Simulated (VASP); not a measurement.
A run of VASP 6.6.1 is set up as follows.

Contents of INCAR:

```
SYSTEM = MgSe
PREC = Accurate ; ENCUT = 600
EDIFF = 1E-6 ; ISMEAR = 0
SIGMA = 0.02 ; LREAL = .FALSE.
LASPH = .TRUE. ; NELM = 120
ALGO = Normal ; ISIF = 2
LWAVE = .FALSE. ; LCHARG = .FALSE.
GGA = PE ; NBANDS = 11
GGA_COMPAT = .FALSE.
```

The input KPOINTS:

```
Automatic mesh
0
G
  8 8 8
  0 0 0
```

POSCAR

```
MgSe
1.0
    0.0000000000      2.9363080157      2.9363080157
    2.9363080157      0.0000000000      2.9363080157
    2.9363080157      2.9363080157      0.0000000000
Mg Se
1 1
Direct
    0.0000000000      0.0000000000      0.0000000000
    0.2500000000      0.2500000000      0.2500000000
```

Potentials or basis: VASP PAW PBE potentials, release 64 (Mg, Se).

Run with:

```console
$ cat potpaw_PBE.64/Mg/POTCAR potpaw_PBE.64/Se/POTCAR > POTCAR
$ mpirun -np 1 vasp_std > vasp.out
```

(1) Estimate the pressure.

(2) Estimate the band gap on the k mesh.

## Answers

(1) 3.1 GPa.

(2) 2.81 eV.

Caveat: the cell stands under pressure.

Time and hardware: the PBE single point behind this (2 atoms in its input) took 10 s (wall time) on one MPI rank of AMD EPYC 9R45 (Zen 5). The host was shared, so the time is rough.
